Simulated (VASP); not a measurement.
# MnAl2B3 (P4/mmm) in VASP: single point with PBE

Aim: the single point of MnAl2B3 with PBE.

All numbers are computed with VASP 6.6.1; they aren't measurements. Logs are shortened: lines on timing, memory, paths and dates and some standing lists are left out, and cuts for length are marked.

### 1 The cell of the first run

The structure is tetragonal, space group P4/mmm (No. 123). Conventional cell: a = 3.032 Å, b = 3.032 Å, c = 7.879 Å, α = 90.00°, β = 90.00°, γ = 90.00°. Mn (site symmetry 4/mmm) has 8 Al at 2.57 Å and 4 Mn at 3.03 Å within 3.4 Å. Within 3.4 Å of Al (site symmetry 4mm) lie 4 Mn at 2.57 Å and 5 Al at 2.85 to 3.03 Å and 8 B at 2.94 to 3.30 Å. Within 2.0 Å of B (site symmetry mmm) lie 2 B at 1.52 Å. Within 2.0 Å of B (site symmetry 4/mmm) lie 4 B at 1.52 Å.

The cell was generated, and may not be a known phase.

### 2 Single point, PBE, collinear spin, ferromagnetic start

File INCAR:

```
PREC = Accurate
ENCUT = 500
EDIFF = 1E-6
ISMEAR = 0
SIGMA = 0.2
LREAL = False
LASPH = True
NELM = 200
ALGO = Normal
ISIF = 2
LWAVE = False
LCHARG = False
ISPIN = 2
MAGMOM = 4 0 0 0 0 0
LORBIT = 11
LMAXMIX = 4
GGA = PE
NBANDS = 27
GGA_COMPAT = False
```

File KPOINTS:

```
regular mesh
0
Gamma
  5 5 3
```

File POSCAR:

```
MnAl2B3
1.0
    3.0322494104      0.0000000000      0.0000000000
    0.0000000000      3.0322494104      0.0000000000
    0.0000000000      0.0000000000      7.8785698376
Mn Al B
1 2 3
Direct
    0.5000000000      0.5000000000      0.5000000000
    0.0000000000      0.0000000000      0.3190948570
    0.0000000000      0.0000000000      0.6809051430
    0.5000000000      0.0000000000      0.0000000000
    0.0000000000      0.5000000000      0.0000000000
    0.5000000000      0.5000000000      0.0000000000
```

Potentials or basis: VASP PAW PBE potentials, release 64 (Mn_pv, Al, B).

Command:

```bash
> cat potpaw_PBE.64/Mn_pv/POTCAR potpaw_PBE.64/Al/POTCAR potpaw_PBE.64/B/POTCAR > POTCAR
> mpirun -np 1 vasp_std > vasp.out
```

OUTCAR:

```text
PREC = Accurate
   ENCUT = 500
   EDIFF = 1E-6
   ISMEAR = 0
   LREAL = False
   LASPH = True
   NELM = 200
   ISIF = 2
   ISPIN = 2
   LORBIT = 11
   GGA = PE

 ion  position               nearest neighbor table
   1  0.500  0.500  0.500-   2 2.57   3 2.57   2 2.57   3 2.57   2 2.57   3 2.57   2 2.57   3 2.57

   2  0.000  0.000  0.319-   1 2.57   1 2.57   1 2.57   1 2.57   3 2.85
   3  0.000  0.000  0.681-   1 2.57   1 2.57   1 2.57   1 2.57   2 2.85
   4  0.500  0.000  0.000-   6 1.52   6 1.52   5 2.14   5 2.14   5 2.14   5 2.14
   5  0.000  0.500  0.000-   6 1.52   6 1.52   4 2.14   4 2.14   4 2.14   4 2.14
   6  0.500  0.500  0.000-   4 1.52   5 1.52   4 1.52   5 1.52

  LATTYP: Found a simple tetragonal cell.
 ALAT       =     3.0322494104
 C/A-ratio  =     2.5982591704

  Lattice vectors:

 A1 = (   3.0322494104,   0.0000000000,   0.0000000000)
 A2 = (   0.0000000000,   3.0322494104,   0.0000000000)
 A3 = (   0.0000000000,   0.0000000000,   7.8785698376)

Analysis of symmetry for initial positions (statically):
=====================================================================
 Subroutine PRICEL returns:
 Original cell was already a primitive cell.

 Routine SETGRP: Setting up the symmetry group for a
 simple tetragonal supercell.

 Subroutine GETGRP returns: Found 16 space group operations
 (whereof 16 operations were pure point group operations)
 out of a pool of 16 trial point group operations.

The static configuration has the point symmetry D_4h.

Analysis of symmetry for dynamics (positions and initial velocities):
=====================================================================
 Subroutine PRICEL returns:
 Original cell was already a primitive cell.

 Routine SETGRP: Setting up the symmetry group for a
 simple tetragonal supercell.

 Subroutine GETGRP returns: Found 16 space group operations
 (whereof 16 operations were pure point group operations)
 out of a pool of 16 trial point group operations.

The dynamic configuration has the point symmetry D_4h.

Analysis of structural, dynamic, and magnetic symmetry:
=====================================================================
 Subroutine PRICEL returns:
 Original cell was already a primitive cell.

 Routine SETGRP: Setting up the symmetry group for a
 simple tetragonal supercell.

 Subroutine GETGRP returns: Found 16 space group operations
 (whereof 16 operations were pure point group operations)
 out of a pool of 16 trial point group operations.

The overall configuration has the point symmetry D_4h.

 Subroutine INISYM returns: Found 16 space group operations
 (whereof 16 operations are pure point group operations),
 and found     1 'primitive' translations

----------------------------------------------------------------------------------------

                                     Primitive cell

  volume of cell :      72.4398

  direct lattice vectors                    reciprocal lattice vectors
     3.032249410  0.000000000  0.000000000     0.329788175  0.000000000  0.000000000
     0.000000000  3.032249410  0.000000000     0.000000000  0.329788175  0.000000000
     0.000000000  0.000000000  7.878569838     0.000000000  0.000000000  0.126926590

  length of vectors
     3.032249410  3.032249410  7.878569838     0.329788175  0.329788175  0.126926590

  position of ions in fractional coordinates (direct lattice)
     0.500000000  0.500000000  0.500000000
     0.000000000  0.000000000  0.319094857
     0.000000000  0.000000000  0.680905143
     0.500000000  0.000000000  0.000000000
     0.000000000  0.500000000  0.000000000
     0.500000000  0.500000000  0.000000000

  ion indices of the primitive-cell ions
   primitive index   ion index
                 1           1
                 2           2
                 3           3
                 4           4
                 5           5
                 6           6

----------------------------------------------------------------------------------------

 KPOINTS: regular mesh

Automatic generation of k-mesh.
 Grid dimensions read from file:
 generate k-points for:    5    5    3

 Generating k-lattice:

  Cartesian coordinates                     Fractional coordinates (reciprocal lattice)
     0.065957635  0.000000000  0.000000000     0.200000000  0.000000000  0.000000000
     0.000000000  0.065957635  0.000000000     0.000000000  0.200000000  0.000000000
     0.000000000  0.000000000  0.042308863     0.000000000  0.000000000  0.333333333

  Length of vectors
     0.065957635  0.065957635  0.042308863

  Shift w.r.t. Gamma in fractional coordinates (k-lattice)
     0.000000000  0.000000000  0.000000000

 Subroutine IBZKPT returns following result:
 ===========================================

 Found     12 irreducible k-points:

 Following reciprocal coordinates:
            Coordinates               Weight
  0.000000  0.000000  0.000000      1.000000
  0.200000  0.000000  0.000000      4.000000
  0.400000  0.000000  0.000000      4.000000
  0.200000  0.200000  0.000000      4.000000
  0.400000  0.200000  0.000000      8.000000
  0.400000  0.400000  0.000000      4.000000
  0.000000  0.000000  0.333333      2.000000
  0.200000  0.000000  0.333333      8.000000
  0.400000  0.000000  0.333333      8.000000
  0.200000  0.200000  0.333333      8.000000
  0.400000  0.200000  0.333333     16.000000
  0.400000  0.400000  0.333333      8.000000
   k-points           NKPTS =     12   k-points in BZ     NKDIM =     12   number of bands    NBANDS=     27
   number of dos      NEDOS =    301   number of ions     NIONS =      6
   total plane-waves  NPLWV =  34560
   dimension x,y,z NGX =    24 NGY =   24 NGZ =   60
   dimension x,y,z NGXF=    48 NGYF=   48 NGZF=  120
   ions per type =               1   2   3
   NGX,Y,Z   is equivalent  to a cutoff of  13.16, 13.16, 12.66 a.u.
   NGXF,Y,Z  is equivalent  to a cutoff of  26.32, 26.32, 25.32 a.u.
 SYSTEM =  unknown system
   PREC   = accura    normal or accurate (medium, high low for compatibility)
   ISTART =      0    job   : 0-new  1-cont  2-samecut
   ICHARG =      2    charge: 1-file 2-atom 10-const
   ISPIN  =      2    spin polarized calculation?
   LNONCOLLINEAR =      F non collinear calculations
   LSORBIT =      F    spin-orbit coupling
   LASPH  =      T    aspherical Exc in radial PAW
   ENCUT  =  500.0 eV  36.75 Ry    6.06 a.u.   5.53  5.53 14.36*2*pi/ulx,y,z
   NELM   =    200;   NELMIN=  2; NELMDL= -5     # of ELM steps
   EDIFF  = 0.1E-05   stopping-criterion for ELM
   LREAL  =      F    real-space projection
[... 7 lines left out ...]
   TEBEG  =    0.0;   TEEND  =   0.0 temperature during run
   PSTRESS=    0.0 pullay stress
   NELECT =      28.0000    total number of electrons
   NUPDOWN=      -1.0000    fix difference up-down
   EMIN   =  10.00;   EMAX   =-10.00  energy-range for DOS
   EFERMI =   0.00;   METHOD = LEGACY
   ISMEAR =     0;   SIGMA  =   0.20  broadening in eV -4-tet -1-fermi 0-gaus
   EFERMI_NEDOS =   21; number of points for ismear=-14 and -15
   IALGO  =     38    algorithm
   IMIX   =      4    mixing-type and parameters
     AMIX     =   0.40;   BMIX     =  1.00
     AMIX_MAG =   1.60;   BMIX_MAG =  1.00
  volume/ion in A,a.u.               =      12.07        81.47
  Fermi-wavevector in a.u.,A,eV,Ry     =   1.192528  2.253550 19.349145  1.422122
  Thomas-Fermi vector in A             =   2.328564
   LORBIT       =     11    0 simple, 1 ext, 2 COOP (PROOUT), +10 PAW based schemes
   GGA     = PE    functional components
   LHFCALC =     F    Hartree Fock is set to
   AEXX    =    0.0000 exact exchange contribution
   IVDW    =     0    specifies the selected vdW correction
   LEPSILON=     F    determine dielectric tensor
   LRPA    =     F    only Hartree local field effects (RPA)
 spin polarized calculation
 Gauss-broadening in eV      SIGMA  =   0.20
  energy-cutoff  :      500.00
  volume of cell :       72.44
 maximum number of plane-waves:      1869
 NGX is ok and might be reduce to    24

 number of electron      28.0000008 magnetization       1.6685985

 Free energy of the ion-electron system (eV)
  ---------------------------------------------------
  ext. energy  EPLUGINS =         0.00000000
  ---------------------------------------------------
  free energy    TOTEN  =       -33.50903963 eV

  energy without entropy =      -33.45320261  energy(sigma->0) =      -33.48112112

 E-fermi :   6.9246     XC(G=0): -10.8216

 val. band max:        6.8978359550   @ k =   0.4000   0.0000   0.0000
 cond. band min:       6.9337310439   @ k =   0.4000   0.0000   0.0000
 fundamental gap:      0.0358950889
 Fermi energy:         6.9245970831

 spin component 1

 k-point     1 :       0.0000    0.0000    0.0000
  band No.  band energies     occupation
      1     -41.6311      1.00000
      2     -41.5991      1.00000
      3     -41.5991      1.00000
      4      -7.6886      1.00000
      5      -1.9732      1.00000
      6      -1.4664      1.00000
[... 18 lines left out ...]
     25      15.0488      0.00000
     26      15.5822      0.00000

 k-point     2 :       0.2000    0.0000    0.0000
  band No.  band energies     occupation
      1     -41.6294      1.00000
      2     -41.6169      1.00000
      3     -41.5976      1.00000
      4      -7.2378      1.00000
      5      -1.3889      1.00000
      6      -1.1464      1.00000
[... 18 lines left out ...]
     25      15.4931      0.00000
[... 260 lines left out ...]
     25      14.5302      0.00000
     26      15.0789      0.00000

 k-point    12 :       0.4000    0.4000    0.3333
  band No.  band energies     occupation
      1     -41.6407      1.00000
      2     -41.6405      1.00000
      3     -41.6222      1.00000
      4      -4.5003      1.00000
      5      -1.9428      1.00000
      6      -1.6017      1.00000
[... 18 lines left out ...]
     25      13.8644      0.00000
     26      14.2222      0.00000
 Fermi energy:         6.9245970831

 spin component 2

 k-point     1 :       0.0000    0.0000    0.0000
  band No.  band energies     occupation
      1     -39.7814      1.00000
      2     -39.7814      1.00000
      3     -39.5857      1.00000
      4      -7.6856      1.00000
      5      -1.9526      1.00000
      6      -1.4935      1.00000
[... 18 lines left out ...]
     25      15.1152      0.00000
     26      15.6137      0.00000

 k-point     2 :       0.2000    0.0000    0.0000
  band No.  band energies     occupation
      1     -39.8012      1.00000
      2     -39.7797      1.00000
      3     -39.5837      1.00000
      4      -7.2354      1.00000
      5      -1.3840      1.00000
      6      -1.1372      1.00000
[... 18 lines left out ...]
     25      15.5239      0.00000
[... 260 lines left out ...]
     25      14.6474      0.00000
     26      15.1817      0.00000

 k-point    12 :       0.4000    0.4000    0.3333
  band No.  band energies     occupation
      1     -39.8276      1.00000
      2     -39.8273      1.00000
      3     -39.5755      1.00000
      4      -4.5100      1.00000
      5      -1.9412      1.00000
      6      -1.5879      1.00000
[... 18 lines left out ...]
     25      14.0402      0.00000
     26      14.2913      0.00000
 [bands above 26 left out]

------------------------ aborting loop because EDIFF is reached ----------------------------------------

  FORCE on cell =-STRESS in cart. coord.  units (eV):
  Direction    XX          YY          ZZ          XY          YZ          ZX
  --------------------------------------------------------------------------------------
  -------------------------------------------------------------------------------------
  Total       -0.0471665     -0.0471665      0.3230460      0.0000000      0.0000000     -0.0000000
  in kB       -1.0431990     -1.0431990      7.1449256      0.0000000      0.0000000     -0.0000000
  external PRESSURE =       1.6861759 kB  Pullay stress =       0.0000000 kB

 VOLUME and BASIS-vectors are now :
 -----------------------------------------------------------------------------
  energy-cutoff  :      500.00
  volume of cell :       72.44
      direct lattice vectors                 reciprocal lattice vectors
     3.032249410  0.000000000  0.000000000     0.329788175  0.000000000  0.000000000
     0.000000000  3.032249410  0.000000000     0.000000000  0.329788175  0.000000000
     0.000000000  0.000000000  7.878569838     0.000000000  0.000000000  0.126926590

 POSITION                                       TOTAL-FORCE (eV/Angst)
 -----------------------------------------------------------------------------------
      1.51612      1.51612      3.93928        -0.000000      0.000000      0.000000
      0.00000      0.00000      2.51401        -0.000000      0.000000     -0.030348
      0.00000      0.00000      5.36456         0.000000     -0.000000      0.030348
      1.51612      0.00000      0.00000        -0.000000      0.000000      0.000000
      0.00000      1.51612      0.00000        -0.000000      0.000000      0.000000
      1.51612      1.51612      0.00000        -0.000000      0.000000      0.000000
 -----------------------------------------------------------------------------------
    total drift:                                0.000000      0.000000     -0.000000

  FREE ENERGIE OF THE ION-ELECTRON SYSTEM (eV)
  ---------------------------------------------------
  free  energy   TOTEN  =       -33.5090396329 eV

  energy  without entropy=      -33.4532026136  energy(sigma->0) =      -33.48112112

 total charge

# of ion       s       p       d       tot
------------------------------------------
    1        0.301   6.273   5.192  11.766
    2        0.417   0.334   0.000   0.751
    3        0.417   0.334   0.000   0.751
    4        0.708   1.225   0.000   1.934
    5        0.708   1.225   0.000   1.934
    6        0.800   1.683   0.000   2.483
--------------------------------------------------
tot          3.352  11.075   5.192  19.618

 magnetization (x)

# of ion       s       p       d       tot
------------------------------------------
    1        0.006   0.011   1.797   1.813
    2       -0.016  -0.027   0.000  -0.043
    3       -0.016  -0.027   0.000  -0.043
    4        0.000   0.011   0.000   0.012
    5        0.000   0.011   0.000   0.012
    6       -0.002  -0.015   0.000  -0.017
--------------------------------------------------
tot         -0.028  -0.035   1.797   1.734
```

Run time: 44 s. Hardware: 1 thread of Intel Xeon 8481C, shared host; peak memory 0.22 GiB.

Results:

| Item | Value |
| --- | --- |
| Free energy | -33.5090 eV |
| Pressure | 0.2 GPa |
| Largest force | 0.030 eV/Å |
| Net moment | 1.67 μB per cell |
| Site moments | Mn +1.81; Al -0.04; B +0.01, -0.02 (each value once) μB |
| Valence electrons inside the program's atomic spheres | Mn 11.77; Al 0.75; B 1.93, 2.48 (each value once) |

Forces on the atoms (eV/Å):
```
Mn   0.000  0.000  0.000
Al   0.000  0.000 -0.030
Al   0.000  0.000  0.030
B    0.000  0.000  0.000
B    0.000  0.000  0.000
B    0.000  0.000  0.000
```

Stress tensor (GPa, compression positive):
```
-0.10  0.00  0.00
 0.00 -0.10  0.00
 0.00  0.00  0.71
```

Caveat: the k points lie up to 0.41 Å⁻¹ apart; a cell with one magnetic atom can't hold antiferromagnetic order, which such compounds often take.
